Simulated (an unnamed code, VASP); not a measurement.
## One calculation of Zn2B, two programs

```
Zn B
1.0
     0.00000    2.88366    2.88366
     2.88366    0.00000    2.88366
     2.88366    2.88366    0.00000
Zn B
2 1
Direct
  0.25000 0.25000 0.25000
  0.75000 0.75000 0.75000
  0.00000 0.00000 0.00000
```

Change from the starting cell: species swapped into the Mg2Si type (Fm-3m, No. 225).

Alike in both runs: task relaxation of cell and atoms; functional PBE; k mesh 6 × 6 × 6; occupations gaussian, width 0.1 eV; no spin polarisation.

```csv
,VASP,unnamed code
version,VASP 6.6.1,unnamed code
potentials or method,"VASP PAW PBE potentials, release 64 (Zn, B), cutoff 600 eV","scalar-relativistic, plane waves, PAW"
valence electrons in the cell,27,27
```

```csv
,VASP,unnamed code,unnamed code less VASP
"gap on the k mesh at the Fermi level, each at its own relaxed structure (eV)",none,none,-
relaxed volume (Å³/atom),12.37,12.34,-0.030
relaxed cell length with the largest relative difference (Å),3.744,3.741,-0.0030
```

A gap of «none» marks a metal or a gap that the smearing closes.

Noted on VASP's run: the volume moved by over 15 %.

How long it took:

|  | VASP | unnamed code |
| --- | --- | --- |
| wall time | not given | 6.7 s |
| run on | 1 core | 1 thread |
| processor | Intel Xeon 8259CL | Arm Neoverse V1 |
| launch command | `mpirun -np 1 vasp_std > vasp.out` | `dft run input.yaml --threads 1 --pin off --max-ram 2048MiB --backend cpu --events-out ev --progress --plain --runs-dir out` |

Each time is that of a single run on a shared host, so it is rough. The unnamed code's time covers its whole relaxation, of 6 steps. The unnamed code was a development build. These times show the scale of the cost.
